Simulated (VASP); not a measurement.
A run of VASP 6.6.1:

File INCAR:

```
ALGO = Normal
EDIFF = 1E-6
ENCUT = 650
GGA = PE
GGA_COMPAT = False
ISIF = 2
ISMEAR = -1
LASPH = True
LCHARG = False
LREAL = False
LWAVE = False
NBANDS = 54
NELECT = 78.0
NELM = 120
PREC = Accurate
SIGMA = 0.05
```

Contents of KPOINTS:

```
k-points
0
Gamma
  2 1 1
```

File POSCAR:

```
Li7H6Br2O6
1.0
    5.5961000000      0.0000000000      0.0000000000
    0.0000000000      7.8078690000      0.0000000000
   -0.4693480000      0.0000000000      6.6744480000
Li H Br O
7 6 2 6
Direct
    0.9605081443      0.6522906570     -0.1148409576
    0.5772898502      0.3737511477      0.8264054196
    0.7422346844      0.0564430576      0.7214679027
    0.7346545807      0.7336444810      0.2094405410
    0.4120078609      0.9757335836     -0.0214399753
    0.3793620258      0.5422990575      0.0495321860
    0.1077765592      0.2729425916      0.7579203554
    0.7874757998      0.3615583202      0.0530380939
    0.8925727323      0.0129228603      0.1016863117
    0.7156369094      0.2789237371      0.5053301786
    0.3009955647      0.8352727229      0.2247826337
    0.4480275002      1.1430903874      0.6536870165
    0.2762038300      0.5007640369      0.6333557472
    0.6896331891      0.7540853977      0.5996750593
    0.1749093256      0.1866322296      0.2902112654
    0.7776451417      0.9489529089      0.0210504299
    0.7343018409      0.4821033755      0.0147577747
    0.7738739469      0.2872102490      0.6491473153
    0.3905161634      0.7610271125      0.1443864721
    0.2698250103      0.4851131596      0.7786711351
    0.3512605769      0.1193027188      0.7574109499
```

Potentials or basis: VASP PAW PBE potentials, release 64 (Li_sv, H, Br, O).

Launch:

```sh
$ cat potpaw_PBE.64/Li_sv/POTCAR potpaw_PBE.64/H/POTCAR potpaw_PBE.64/Br/POTCAR potpaw_PBE.64/O/POTCAR > POTCAR
$ mpirun -np 1 vasp_std > vasp.out
```

Hardware: 1 thread of Intel(R) Xeon(R) Platinum 8375C CPU @ 2.90GHz (Ice Lake), with other jobs on the host.

Problem. How long does it take, and how much memory?

Solution. Wall time 69 s on 1 thread of Intel(R) Xeon(R) Platinum 8375C CPU @ 2.90GHz (Ice Lake), with other jobs on the host, peak memory 0.45 GiB. Counts: scf iterations 18, k points 2.
